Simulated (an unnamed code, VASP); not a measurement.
# Mg3CdSe4: VASP beside the unnamed code

```
Mg Cd Se
1.0
     4.28493    0.00000    0.00000
     0.00000    4.28493    0.00000
     0.00000    0.00000   11.99730
Mg Cd Se
3 1 4
Direct
  0.00000 0.00000 0.75459
  0.50000 0.50000 0.00000
  0.00000 0.00000 0.24541
  0.50000 0.50000 0.50000
  0.50000 0.00000 0.12272
  0.00000 0.50000 0.36663
  0.50000 0.00000 0.63337
  0.00000 0.50000 0.87728
```

Alike in both runs: functional PBE; k mesh 4 × 4 × 2; occupations gaussian, width 0.1 eV; no spin polarisation.

The unnamed code relaxed the structure, and its values are those at the end. VASP's run is a single point on that final structure, the one shown.

```csv
,VASP,unnamed code
version,VASP 6.6.1,unnamed code
potentials or method,"VASP PAW PBE potentials, release 64 (Mg, Cd, Se)","scalar-relativistic, plane waves, PAW"
plane-wave cutoff (eV),520,420
valence electrons in the cell,42,114
```

The unnamed code gave:

* gap on the k mesh at the Fermi level (eV): 1.88
* least direct gap on the mesh (eV): 1.88
* pressure (GPa): 0.1
* rms of the force components (eV/Å): 0.009

Problem. Estimate VASP's values.

Solution. gap on the k mesh at the Fermi level (eV): 1.88; least direct gap on the mesh (eV): 1.88; pressure (GPa): 0.2; rms of the force components (eV/Å): 0.005.

With one functional, cell and mesh, what is left measures potentials, basis and numerics. VASP's potentials hold 42 valence electrons a cell and the unnamed code's 114, so a difference there can come from the potentials and not from the codes.

Time and hardware:

- unnamed code: 28 s of wall time on 1 thread of an Intel Xeon 6975P-C (Granite Rapids), started by `dft run input.yaml --threads 1 --pin off --max-ram 2560MiB --backend cpu --events-out ev --progress --plain --runs-dir out`.

Each time is that of a single run on a shared host, so it is rough. The unnamed code's time covers its whole relaxation, of 4 steps. The unnamed code was a development build.
